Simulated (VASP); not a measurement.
**KBr: single point with LDA**

KBr:

```
K Br
1.0
     3.79822    0.00000    0.00000
     0.00000    3.79822    0.00000
     0.00000    0.00000    7.59645
K Br
2 2
Direct
  0.00000 0.00000 0.00000
  0.00000 0.00000 0.50000
  0.38366 0.50000 0.25000
  0.61634 0.50000 0.75000
```

This cell differs from its parent crystal: atoms displaced along a vibrational mode, the cell strained.

| Quantity | Value |
| --- | --- |
| Program | VASP 6.6.1 |
| Task | single point |
| Functional | LDA |
| Potentials or basis | VASP PAW LDA potentials, release 64 (K_sv, Br) |
| Cutoff | 520 eV |
| k mesh | 6 × 6 × 4 |
| Occupations | gaussian, width 0.05 eV |
| Spin | no spin polarisation |

```
Pressure               : 2.5 GPa
Largest force          : 0.561 eV/Å
Band gap on the k mesh : 4.12 eV (least direct gap 4.33 eV)
```

Forces in eV/Å, atoms in the order of the input:
```
K    0.000  0.000  0.000
K    0.000  0.000  0.000
Br   0.561  0.000  0.000
Br  -0.561  0.000  0.000
```

Stress tensor (GPa, compression positive):
```
1.84 0.00 0.00
0.00 3.12 0.00
0.00 0.00 2.56
```

Levels at points of the mesh, in eV from the valence-band top:
| k point | band 13 | band 14 | band 15 | band 16 | band 17 | band 18 | band 19 | band 20 |
| --- | --- | --- | --- | --- | --- | --- | --- | --- |
| (0.00, 0.00, 0.00) | -0.46 | -0.41 | -0.31 | -0.20 | 4.12 | 5.20 | 5.77 | 6.63 |
| (0.50, 0.00, 0.00) | -1.59 | -0.72 | -0.44 | -0.02 | 5.37 | 6.22 | 6.89 | 7.13 |
| (0.00, 0.50, 0.00) | -1.66 | -0.62 | -0.22 | -0.03 | 5.03 | 6.26 | 6.50 | 6.92 |
| (0.50, 0.50, 0.00) | -1.91 | -1.71 | -1.68 | -0.19 | 4.92 | 6.46 | 7.16 | 7.37 |
| (0.00, 0.00, 0.50) | -0.40 | -0.40 | -0.32 | -0.32 | 5.43 | 5.43 | 6.01 | 6.01 |
| (0.50, 0.00, 0.50) | -1.06 | -1.06 | -0.24 | -0.24 | 5.85 | 5.85 | 6.84 | 6.84 |
| (0.00, 0.50, 0.50) | -1.25 | -1.25 | -0.05 | -0.05 | 5.97 | 5.97 | 6.75 | 6.75 |
| (0.50, 0.50, 0.50) | -1.87 | -1.87 | -1.12 | -1.12 | 5.85 | 5.85 | 6.98 | 6.98 |

Wall time 2.4 min on 1 thread of Intel Xeon 8259CL, with other jobs on the host, peak memory 0.21 GiB.

Caveat: the cell differs from its parent crystal (atoms displaced along a vibrational mode, the cell strained). A k mesh can miss the band edges.
